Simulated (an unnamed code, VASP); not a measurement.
**YSn3: VASP beside the unnamed code**

```
Y Sn
1.0
     4.66600    0.00000    0.00000
     0.00000    4.66600    0.00000
     0.00000    0.00000    4.75932
Y Sn
1 3
Direct
  0.00000 0.00000 0.00000
  0.00000 0.50000 0.50000
  0.50000 0.00000 0.50000
  0.50000 0.50000 0.00000
```

Change from the starting cell: zz strain of +2 %.

Alike in both runs: task single point; functional PBEsol; k mesh 8 × 8 × 8; occupations fermi-dirac, width 0.05 eV; no spin polarisation.

|  | VASP | unnamed code |
| --- | --- | --- |
| version | VASP 6.6.1 | unnamed code |
| potentials or method | VASP PAW PBE potentials, release 64 (Y_sv, Sn_d), cutoff 520 eV | all-electron LAPW, scalar-relativistic |

|  | VASP | unnamed code | unnamed code less VASP |
| --- | --- | --- | --- |
| pressure (GPa) | -2.0 | -2.0 | +0.06 |
| traceless stress, the component that is largest in VASP (GPa) | -0.11 | -0.11 | +0.002 |

VASP's potentials were made for PBE, not for PBEsol. The unnamed code ran all-electron here, and VASP with PAW potentials.

Run times:

- unnamed code: 111 s of wall time on 1 thread of an Arm Neoverse V1, started by `dft run input.yaml --threads 1 --pin off --max-ram 4096MiB --backend cpu --events-out ev --progress --plain --runs-dir out`.

Each run was timed once on a shared host, so it is rough. A time includes anything else that the run computed. The unnamed code was a development build.
